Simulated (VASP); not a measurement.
**Cs: single point with PBE**

Crystal: Cs.

```
Cs
1.0
     5.48089    0.00000    0.00000
    -2.74044    4.74659    0.00000
     0.00000    0.00000    8.98200
Cs
2
Direct
  0.33333 0.66667 0.25000
  0.66667 0.33333 0.75000
```

This isn't the form of Cs at room conditions, which is bcc.

```json
{
  "Program": "VASP 6.6.1",
  "Task": "single point",
  "Functional": "PBE",
  "Potentials or basis": "VASP PAW PBE potentials, release 64 (Cs_sv)",
  "Cutoff": "520 eV",
  "k mesh": "7 × 7 × 4",
  "Occupations": "fermi-dirac, width 0.1 eV",
  "Spin": "no spin polarisation",
  "Dipole correction": "no",
  "Further INCAR settings": "ALGO = Normal; EDIFF = 1e-06; NBANDS = 16"
}
```

```yaml
Pressure: 0.0 GPa
Band_gap_on_the_k_mesh: zero (bands 9 and 10 overlap by 1.54 eV)
```

Levels at points of the mesh, in eV from the Fermi level:
```csv
k point,band 7,band 8,band 9,band 10,band 11,band 12
"(0.00, 0.00, 0.00)",-10.61,-10.61,-1.66,-0.03,0.74,2.38
"(0.00, 0.00, 0.50)",-10.61,-10.61,-1.06,-1.06,1.62,1.62
```

Run time: 37 s on 1 thread of AMD EPYC 9R45 96-Core Processor (Zen 5), with other jobs on the host, peak memory 0.31 GiB.

Caveat: spin-orbit coupling is left out, which moves the levels of the heavy elements.
